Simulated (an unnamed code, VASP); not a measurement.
# Two plane-wave programs on W

```xyz
1
Lattice="-1.5675 1.5675 1.5675 1.5675 -1.5675 1.5675 1.5675 1.5675 -1.5675" Properties=species:S:1:pos:R:3 pbc="T T T"
W     0.0000    0.0000    0.0000
```

Alike in both runs: task relaxation of cell and atoms; functional LDA; k mesh 18 × 18 × 18; occupations fermi-dirac, width 0.15 eV; no spin polarisation.

|  | VASP | unnamed code |
| --- | --- | --- |
| version | VASP 6.6.1 | unnamed code |
| potentials or method | VASP PAW LDA potentials, release 64 (W_sv), cutoff 600 eV | scalar-relativistic, plane waves, PAW |
| valence electrons in the cell | 14 | 14 |

|  | VASP | unnamed code | unnamed code less VASP |
| --- | --- | --- | --- |
| gap on the k mesh at the Fermi level, each at its own relaxed structure (eV) | none | none | - |
| relaxed volume (Å³/atom) | 15.51 | 15.42 | -0.089 |
| relaxed cell length with the largest relative difference (Å) | 2.721 | 2.716 | -0.0052 |

LDA's correlation is that of Perdew and Zunger in VASP and of Perdew and Wang (1992) in the unnamed code. A gap of «none» marks a metal or a gap that the smearing closes.

Neither program's run includes spin-orbit coupling.

Time and hardware:

- unnamed code: 2.7 s of wall time on 4 threads of an Arm Neoverse V1, started by `dft run input.yaml --threads 4 --pin off --max-ram 10240MiB --backend cpu --events-out ev --progress --plain --runs-dir out`.

Each time is that of a single run on a host shared with other jobs, which can slow it. The unnamed code's time covers its whole relaxation, of 4 steps. The unnamed code was a development build.
